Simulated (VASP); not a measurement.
A run of VASP 6.6.1 is set up as follows.

The input INCAR:

```
SYSTEM = KCl
PREC = Accurate
ENCUT = 500
EDIFF = 1E-6
ISMEAR = 0
SIGMA = 0.01
LREAL = .False.
LASPH = .True.
NELM = 120
ALGO = Normal
ISIF = 2
LWAVE = .False.
LCHARG = .False.
GGA = PS
NBANDS = 15
GGA_COMPAT = .False.
```

The input KPOINTS:

```
regular mesh
0
Gamma
  6 6 6
  0 0 0
```

The input POSCAR:

```
KCl
1.0
    3.1524903570      3.1524903570      0.0000000000
   -3.1524903570      3.1524903570      0.0000000000
    0.0000000000      3.1524903570      3.1130834367
K Cl
1 1
Direct
    0.0000000000      0.0000000000      0.0000000000
    0.5000000000      0.5000000000      0.0000000000
```

Potentials or basis: VASP PAW PBE potentials, release 64 (K_sv, Cl).

Run with:

```console
$ cat potpaw_PBE.64/K_sv/POTCAR potpaw_PBE.64/Cl/POTCAR > POTCAR
$ mpirun -np 1 vasp_std > vasp.out
```

(1) Estimate the pressure.

(2) Predict the band gap on the k mesh.

Answers

(1) -0.3 GPa.

(2) 5.04 eV.

Caveat: the cell differs from its parent crystal (in-plane strain +0.01, then relaxed in part); the PAW data sets were made with another functional, which shifts forces and pressure a little.

The PBEsol single point behind this (2 atoms in its input) took 49 s on one MPI rank of AMD EPYC 7R13. The host was shared with other jobs.
